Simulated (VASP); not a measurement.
Here is a VASP 6.6.1 calculation.

File INCAR:

```
SYSTEM = Ir
PREC = Accurate
ENCUT = 520
EDIFF = 1E-6
ISMEAR = -1
SIGMA = 0.08
LREAL = .False.
LASPH = .True.
NELM = 100
ALGO = Normal
ISIF = 2
LWAVE = .False.
LCHARG = .False.
LDIPOL = .True.
IDIPOL = 3
DIPOL = 0.5 0.5 0.500
IBRION = 2
NSW = 32
EDIFFG = -0.01
```

The input KPOINTS:

```
Automatic mesh
0
Gamma
  15 15 1
  0 0 0
```

File POSCAR:

```
Ir
1.0
    2.6954010160      0.0000000000      0.0000000000
   -1.3477005080      2.3342857532      0.0000000000
    0.0000000000      0.0000000000     24.8031000000
Ir
5
Direct
    0.8333333333      0.1666666667      0.3246532189
    0.1666666667      0.8333333333      0.4114604757
    0.5000000000      0.5000000000      0.4999999993
    0.8333333333      0.1666666667      0.5885395247
    0.1666666667      0.8333333333      0.6753467814
```

Potentials or basis: VASP PAW LDA potentials, release 64 (Ir).

The run is started by

```console
$ cat potpaw_LDA.64/Ir/POTCAR > POTCAR
$ mpirun -np 1 vasp_std > vasp.out
```

(1) What does it give for the energy gained by relaxing?

Answers

(1) 0.3 meV/atom.

Caveat: the highest band is partly filled, so the run has too few bands.

Run time: the LDA relaxation behind this (5 atoms in its input) took 9.6 min on one MPI rank of virtual AMD Turin. The host was shared, so the time is rough.
